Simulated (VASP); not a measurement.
# AlHF2 (Pmmm) in VASP: single point with PBE

Aim: the single point of AlHF2 with PBE.

Program: VASP 6.6.1. These are calculated values, not measurements. Logs are shortened: lines on timing, memory, paths and dates and some standing lists are left out, and cuts for length are marked.

### 1 The cell of the first run

It takes space group Pmmm (No. 47, orthorhombic). Conventional cell: a = 2.954 Å, b = 3.037 Å, c = 5.295 Å, α = 90.00°, β = 90.00°, γ = 90.00°. Within 2.7 Å of Al (site symmetry mmm) lie 4 F at 2.05 Å. H (site symmetry mmm) has 4 F at 1.95 Å within 2.6 Å. Within 2.6 Å of F (site symmetry mm2) lie 2 H at 1.95 Å and 2 Al at 2.05 Å and 1 F at 2.55 Å.

The cell was generated, and may not be a known phase.

### 2 Single point, PBE

INCAR

```
SYSTEM = AlHF2
PREC = Accurate
ENCUT = 520
EDIFF = 1E-6
ISMEAR = 0
SIGMA = 0.1
LREAL = .FALSE.
LASPH = .TRUE.
NELM = 60
ALGO = Normal
ISIF = 2
LWAVE = .FALSE.
LCHARG = .FALSE.
GGA = PE
NBANDS = 17
```

KPOINTS

```
regular mesh
0
G
  6 6 4
  0 0 0
```

POSCAR

```
AlHF2
1.0
    2.9536951800      0.0000000000      0.0000000000
    0.0000000000      3.0371915800      0.0000000000
    0.0000000000      0.0000000000      5.2952451800
Al H F
1 1 2
Direct
    0.0000000000      0.0000000000      0.0000000000
    0.5000000000      0.5000000000      0.5000000000
    0.0000000000      0.5000000000      0.7404888900
    0.0000000000      0.5000000000      0.2595111100
```

Potentials or basis: VASP PAW PBE potentials, release 64 (Al, H, F).

Started as:

```bash
cat potpaw_PBE.64/Al/POTCAR potpaw_PBE.64/H/POTCAR potpaw_PBE.64/F/POTCAR > POTCAR
mpirun -np 1 vasp_std > vasp.out
```

OUTCAR:

```text
SYSTEM = AlHF2
   PREC = Accurate
   ENCUT = 520
   EDIFF = 1E-6
   ISMEAR = 0
   LREAL = .FALSE.
   LASPH = .TRUE.
   NELM = 60
   ISIF = 2
   GGA = PE

 ion  position               nearest neighbor table
   1  0.000  0.000  0.000-   3 2.05   4 2.05   3 2.05   4 2.05
   2  0.500  0.500  0.500-
   3  0.000  0.500  0.740-   1 2.05   1 2.05
   4  0.000  0.500  0.260-   1 2.05   1 2.05

  LATTYP: Found a simple orthorhombic cell.
 ALAT       =     2.9536951800
 B/A-ratio  =     1.0282684552
 C/A-ratio  =     1.7927527579

  Lattice vectors:

 A1 = (   2.9536951800,   0.0000000000,   0.0000000000)
 A2 = (   0.0000000000,   3.0371915800,   0.0000000000)
 A3 = (   0.0000000000,   0.0000000000,   5.2952451800)

Analysis of symmetry for initial positions (statically):
=====================================================================
 Subroutine PRICEL returns:
 Original cell was already a primitive cell.

 Routine SETGRP: Setting up the symmetry group for a
 simple orthorhombic supercell.

 Subroutine GETGRP returns: Found  8 space group operations
 (whereof  8 operations were pure point group operations)
 out of a pool of  8 trial point group operations.

The static configuration has the point symmetry D_2h.

Analysis of symmetry for dynamics (positions and initial velocities):
=====================================================================
 Subroutine PRICEL returns:
 Original cell was already a primitive cell.

 Routine SETGRP: Setting up the symmetry group for a
 simple orthorhombic supercell.

 Subroutine GETGRP returns: Found  8 space group operations
 (whereof  8 operations were pure point group operations)
 out of a pool of  8 trial point group operations.

The dynamic configuration has the point symmetry D_2h.

 Subroutine INISYM returns: Found  8 space group operations
 (whereof  8 operations are pure point group operations),
 and found     1 'primitive' translations

----------------------------------------------------------------------------------------

                                     Primitive cell

  volume of cell :      47.5033

  direct lattice vectors                    reciprocal lattice vectors
     2.953695180  0.000000000  0.000000000     0.338558971  0.000000000  0.000000000
     0.000000000  3.037191580  0.000000000     0.000000000  0.329251538  0.000000000
     0.000000000  0.000000000  5.295245180     0.000000000  0.000000000  0.188848668

  length of vectors
     2.953695180  3.037191580  5.295245180     0.338558971  0.329251538  0.188848668

  position of ions in fractional coordinates (direct lattice)
     0.000000000  0.000000000  0.000000000
     0.500000000  0.500000000  0.500000000
     0.000000000  0.500000000  0.740488890
     0.000000000  0.500000000  0.259511110

  ion indices of the primitive-cell ions
   primitive index   ion index
                 1           1
                 2           2
                 3           3
                 4           4

----------------------------------------------------------------------------------------

 KPOINTS: regular mesh

Automatic generation of k-mesh.
 Grid dimensions read from file:
 generate k-points for:    6    6    4

 Generating k-lattice:

  Cartesian coordinates                     Fractional coordinates (reciprocal lattice)
     0.056426495  0.000000000  0.000000000     0.166666667  0.000000000  0.000000000
     0.000000000  0.054875256  0.000000000     0.000000000  0.166666667  0.000000000
     0.000000000  0.000000000  0.047212167     0.000000000  0.000000000  0.250000000

  Length of vectors
     0.056426495  0.054875256  0.047212167

  Shift w.r.t. Gamma in fractional coordinates (k-lattice)
     0.000000000  0.000000000  0.000000000

 Subroutine IBZKPT returns following result:
 ===========================================

 Found     48 irreducible k-points:

 Following reciprocal coordinates:
            Coordinates               Weight
  0.000000  0.000000  0.000000      1.000000
  0.166667  0.000000  0.000000      2.000000
  0.333333  0.000000  0.000000      2.000000
  0.500000  0.000000  0.000000      1.000000
  0.000000  0.166667  0.000000      2.000000
  0.166667  0.166667  0.000000      4.000000
[... 16 lines left out ...]
  0.333333  0.166667  0.250000      8.000000
  0.500000  0.166667  0.250000      4.000000
 [... further k-points ...]
   k-points           NKPTS =     48   k-points in BZ     NKDIM =     48   number of bands    NBANDS=     17
   number of dos      NEDOS =    301   number of ions     NIONS =      4
   total plane-waves  NPLWV =  23040
   dimension x,y,z NGX =    24 NGY =   24 NGZ =   40
   dimension x,y,z NGXF=    48 NGYF=   48 NGZF=   80
   ions per type =               1   1   2
   NGX,Y,Z   is equivalent  to a cutoff of  13.51, 13.14, 12.56 a.u.
   NGXF,Y,Z  is equivalent  to a cutoff of  27.02, 26.27, 25.12 a.u.
 SYSTEM =  AlHF2
   PREC   = accura    normal or accurate (medium, high low for compatibility)
   ISTART =      0    job   : 0-new  1-cont  2-samecut
   ICHARG =      2    charge: 1-file 2-atom 10-const
   ISPIN  =      1    spin polarized calculation?
   LNONCOLLINEAR =      F non collinear calculations
   LSORBIT =      F    spin-orbit coupling
   LASPH  =      T    aspherical Exc in radial PAW
   ENCUT  =  520.0 eV  38.22 Ry    6.18 a.u.   5.49  5.65  9.85*2*pi/ulx,y,z
   NELM   =     60;   NELMIN=  2; NELMDL= -5     # of ELM steps
   EDIFF  = 0.1E-05   stopping-criterion for ELM
   LREAL  =      F    real-space projection
   EDIFFG = 0.1E-04   stopping-criterion for IOM
   NSW    =      0    number of steps for IOM
   IBRION =     -1    ionic relax: 0-MD 1-quasi-New 2-CG
   NFREE  =      0    steps in history (QN), initial steepest desc. (CG)
   ISIF   =      2    stress and relaxation
   ISYM   =      2    0-nonsym 1-usesym 2-fastsym
   POTIM  = 0.5000    time-step for ionic-motion
   TEBEG  =    0.0;   TEEND  =   0.0 temperature during run
   PSTRESS=    0.0 pullay stress
   NELECT =      18.0000    total number of electrons
   NUPDOWN=      -1.0000    fix difference up-down
   EMIN   =  10.00;   EMAX   =-10.00  energy-range for DOS
   EFERMI =   0.00;   METHOD = LEGACY
   ISMEAR =     0;   SIGMA  =   0.10  broadening in eV -4-tet -1-fermi 0-gaus
   EFERMI_NEDOS =   21; number of points for ismear=-14 and -15
   IALGO  =     38    algorithm
   IMIX   =      4    mixing-type and parameters
     AMIX     =   0.40;   BMIX     =  1.00
     AMIX_MAG =   1.60;   BMIX_MAG =  1.00
  volume/ion in A,a.u.               =      11.88        80.14
  Fermi-wavevector in a.u.,A,eV,Ry     =   1.184653  2.238669 19.094441  1.403402
  Thomas-Fermi vector in A             =   2.320862
   LORBIT       =      0    0 simple, 1 ext, 2 COOP (PROOUT), +10 PAW based schemes
   GGA     = PE    functional components
   LHFCALC =     F    Hartree Fock is set to
   AEXX    =    0.0000 exact exchange contribution
   IVDW    =     0    specifies the selected vdW correction
   LEPSILON=     F    determine dielectric tensor
   LRPA    =     F    only Hartree local field effects (RPA)
 non-spin polarized calculation
 Gauss-broadening in eV      SIGMA  =   0.10
  energy-cutoff  :      520.00
  volume of cell :       47.50
 maximum number of plane-waves:      1308
 NGX is ok and might be reduce to    24

 number of electron      18.0000004 magnetization

 Free energy of the ion-electron system (eV)
  ---------------------------------------------------
  ext. energy  EPLUGINS =         0.00000000
  ---------------------------------------------------
  free energy    TOTEN  =       -14.53335622 eV

  energy without entropy =      -14.51835784  energy(sigma->0) =      -14.52585703

 E-fermi :   2.9722     XC(G=0):  -9.1122

 val. band max:        2.9708996702   @ k =   0.1667   0.0000   0.2500
 cond. band min:       2.9752341824   @ k =   0.3333   0.3333   0.5000
 fundamental gap:      0.0043345122
 Fermi energy:         2.9721911859

 k-point     1 :       0.0000    0.0000    0.0000
  band No.  band energies     occupation
      1     -22.1878      2.00000
      2     -21.6938      2.00000
      3      -5.9797      2.00000
      4      -3.3651      2.00000
      5      -2.9933      2.00000
      6      -2.5617      2.00000
[... 9 lines left out ...]
     16      16.8571      0.00000
     17      17.0059      0.00000

 k-point     2 :       0.1667    0.0000    0.0000
  band No.  band energies     occupation
      1     -22.1377      2.00000
      2     -21.6584      2.00000
      3      -5.7688      2.00000
      4      -3.5259      2.00000
      5      -3.3189      2.00000
      6      -2.9629      2.00000
[... 9 lines left out ...]
     16      15.8272      0.00000
     17      18.5668      0.00000

 k-point     3 :       0.3333    0.0000    0.0000
  band No.  band energies     occupation
      1     -22.0348      2.00000
      2     -21.5865      2.00000
      3      -5.2890      2.00000
      4      -4.6419      2.00000
      5      -3.2247      2.00000
      6      -3.1407      2.00000
[... 9 lines left out ...]
     16      15.4074      0.00000
     17      17.0132      0.00000

 k-point     4 :       0.5000    0.0000    0.0000
  band No.  band energies     occupation
      1     -21.9827      2.00000
      2     -21.5498      2.00000
      3      -5.0758      2.00000
      4      -5.0073      2.00000
      5      -3.4264      2.00000
      6      -3.1766      2.00000
[... 9 lines left out ...]
     16      15.1101      0.00000
     17      15.7392      0.00000
[... 343 lines left out ...]
      1     -22.0261      2.00000
      2     -21.6983      2.00000
      3      -5.3295      2.00000
      4      -4.0233      2.00000
      5      -3.4226      2.00000
      6      -3.2940      2.00000
[... 9 lines left out ...]
     16      16.1854      0.00000
     17      17.4917      0.00000

 k-point    23 :       0.3333    0.1667    0.2500
  band No.  band energies     occupation
      1     -21.9310      2.00000
      2     -21.6232      2.00000
      3      -4.8953      2.00000
      4      -4.4029      2.00000
      5      -3.6215      2.00000
      6      -3.3497      2.00000
[... 9 lines left out ...]
     16      14.9643      0.00000
     17      16.7614      0.00000

 k-point    24 :       0.5000    0.1667    0.2500
  band No.  band energies     occupation
      1     -21.8823      2.00000
      2     -21.5848      2.00000
      3      -4.7480      2.00000
      4      -4.6196      2.00000
      5      -3.6226      2.00000
      6      -3.5782      2.00000
[... 9 lines left out ...]
     16      14.4610      0.00000
     17      15.9539      0.00000

 [... further k-points ...]

------------------------ aborting loop because EDIFF is reached ----------------------------------------

  FORCE on cell =-STRESS in cart. coord.  units (eV):
  Direction    XX          YY          ZZ          XY          YZ          ZX
  --------------------------------------------------------------------------------------
  -------------------------------------------------------------------------------------
  Total       -1.5896854     -1.4970169     -1.3138939     -0.0000000      0.0000000      0.0000000
  in kB      -53.6164216    -50.4909274    -44.3146096     -0.0000000      0.0000000      0.0000000
  external PRESSURE =     -49.4739862 kB  Pullay stress =       0.0000000 kB

 VOLUME and BASIS-vectors are now :
 -----------------------------------------------------------------------------
  energy-cutoff  :      520.00
  volume of cell :       47.50
      direct lattice vectors                 reciprocal lattice vectors
     2.953695180  0.000000000  0.000000000     0.338558971  0.000000000  0.000000000
     0.000000000  3.037191580  0.000000000     0.000000000  0.329251538  0.000000000
     0.000000000  0.000000000  5.295245180     0.000000000  0.000000000  0.188848668

 POSITION                                       TOTAL-FORCE (eV/Angst)
 -----------------------------------------------------------------------------------
      0.00000      0.00000      0.00000         0.000000      0.000000      0.000000
      1.47685      1.51860      2.64762         0.000000      0.000000      0.000000
      0.00000      1.51860      3.92107         0.000000      0.000000      0.620791
      0.00000      1.51860      1.37417         0.000000      0.000000     -0.620791
 -----------------------------------------------------------------------------------
    total drift:                                0.000000      0.000000      0.000000

  FREE ENERGIE OF THE ION-ELECTRON SYSTEM (eV)
  ---------------------------------------------------
  free  energy   TOTEN  =       -14.5333562215 eV

  energy  without entropy=      -14.5183578418  energy(sigma->0) =      -14.52585703
```

It took 14 s on 1 thread of Intel Xeon Platinum 8488C (Sapphire Rapids), shared host; peak memory 0.17 GiB.

What came out:

- Free energy: -14.5334 eV
- Pressure: -4.9 GPa
- Largest force: 0.621 eV/Å
- Band gap on the k mesh: zero (bands 9 and 10 overlap by 1.46 eV)

Forces on the atoms (eV/Å):
```
Al   0.000  0.000  0.000
H    0.000  0.000  0.000
F    0.000  0.000  0.621
F    0.000  0.000 -0.621
```

Levels at points of the mesh, in eV from the Fermi level:
```csv
k point,band 6,band 7,band 8,band 9,band 10,band 11,band 12,band 13
"(0.00, 0.00, 0.00)",-5.53,-5.38,-5.15,-3.73,0.73,3.74,8.18,9.63
"(0.50, 0.00, 0.00)",-6.15,-5.84,-5.25,-0.74,0.82,2.03,7.54,8.17
"(0.00, 0.50, 0.00)",-5.37,-5.29,-5.02,-0.45,-0.27,4.77,6.31,6.95
"(0.50, 0.50, 0.00)",-6.99,-6.06,-5.19,0.23,0.71,4.41,6.12,7.34
"(0.00, 0.00, 0.50)",-6.12,-5.35,-5.34,-1.97,-1.09,4.91,8.99,9.70
"(0.50, 0.00, 0.50)",-6.44,-6.02,-5.98,0.23,0.23,2.66,6.37,8.42
"(0.00, 0.50, 0.50)",-6.95,-5.20,-5.20,-0.19,0.32,4.04,5.59,9.11
"(0.50, 0.50, 0.50)",-6.59,-6.50,-6.29,0.37,0.94,4.48,5.65,6.08
```

Caveat: the cell stands under tension.
